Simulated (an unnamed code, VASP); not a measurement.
AlP: VASP beside the unnamed code

```xyz
2
Lattice="0.0000 2.7255 2.7255 2.7255 0.0000 2.7255 2.7255 2.7255 0.0000" Properties=species:S:1:pos:R:3 pbc="T T T"
P     4.0882    4.0882    4.0882
Al    0.0000    0.0000    0.0000
```

Alike in both runs: task relaxation of cell and atoms; functional PBEsol; dispersion D3(BJ); k mesh 8 × 8 × 8; occupations fermi-dirac, width 0.05 eV; collinear spin.

|  | VASP | unnamed code |
| --- | --- | --- |
| version | VASP 6.6.1 | unnamed code |
| potentials or method | VASP PAW PBE potentials, release 64 (P, Al), cutoff 500 eV | all-electron LAPW, scalar-relativistic |

VASP gave:

| Property | Result |
| --- | --- |
| net moment per atom (μB) | 0.00 |
| relaxed volume (Å³/atom) | 19.99 |
| relaxed length of the cell vector where the two differ most (Å) | 3.838 |

**Question.** What did the unnamed code give for the same quantities?

**Answer.** net moment per atom (μB): 0.00; relaxed volume (Å³/atom): 19.97; relaxed length of the cell vector where the two differ most (Å): 3.837.

VASP's potentials were made for PBE, not for PBEsol. The unnamed code ran all-electron here, and VASP with PAW potentials.

Cost of the runs:

|  | VASP | unnamed code |
| --- | --- | --- |
| wall time | not given | 25 s |
| run on | 1 core | 1 thread |
| processor | Intel Xeon Platinum 8488C (Sapphire Rapids) | Arm Neoverse V2 |
| launch command | `mpirun -np 1 vasp_std > vasp.out` | `dft run input.yaml --threads 1 --pin off --max-ram 3072MiB --backend cpu --events-out ev --progress --plain --runs-dir out` |

Each time is that of a single run on a host shared with other jobs, which can slow it. The unnamed code's time covers its whole relaxation, of 4 steps. The unnamed code was a development build.
